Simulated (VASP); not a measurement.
Crystal: BF.

```
CELL_PARAMETERS angstrom
1.30081 -1.88192 0.00000
1.30081 1.88192 0.00000
0.00000 0.00000 3.57849
ATOMIC_POSITIONS crystal
B 0.50000 0.50000 0.50000
F 0.00000 0.00000 0.00000
```

The cell was generated, and may not be a known phase.

* Program: VASP 6.6.1
* Task: relaxation of cell and atoms
* Functional: PBE
* Potentials or basis: VASP PAW PBE potentials, release 64 (B, F)
* Cutoff: 600 eV
* k mesh: 9 × 9 × 6
* Occupations: gaussian, width 0.2 eV
* Spin: no spin polarisation

At the start: pressure -11.8 GPa; volume 8.76 Å³/atom.

Task: How do energy, volume and symmetry change on relaxing?

Result: Over 8 steps the energy falls by 188.7 meV/atom and the volume is 7.65 Å³/atom (-12.7 %); space group Cmmm (No. 65, to 0.1 Å) before and after.

Step by step:
| step | energy change (eV) | largest force (eV/Å) | pressure (GPa) | volume (Å³) |
| --- | --- | --- | --- | --- |
| 1 | 0.0000 | 0.0000 | -11.80 | 17.52 |
| 2 | -0.2267 | 0.0000 | -3.55 | 15.91 |
| 3 | -0.2853 | 0.0000 | 5.66 | 14.96 |
| 4 | -0.2863 | 0.0000 | 7.67 | 14.80 |
| 5 | -0.3679 | 0.0000 | 5.56 | 14.86 |
| 6 | -0.3682 | 0.0000 | 5.64 | 14.87 |
| 7 | -0.3749 | 0.0000 | -2.27 | 15.52 |
| 8 | -0.3773 | 0.0000 | 0.27 | 15.29 |

Final structure:
```
B F
1.0
     1.10618   -2.04163    0.00000
     1.10618    2.04163    0.00000
     0.00000    0.00000    3.38574
B F
1 1
Cartesian
  1.1062 0.0000 1.6929
  2.2124 0.0000 0.0000
```

The PBE cell relaxation behind this (2 atoms in its input) took 63 s on one MPI rank of Intel Xeon (Emerald Rapids). Command: `mpirun -np 1 vasp_std > vasp.out`. The host was shared with other jobs, which can slow a run.
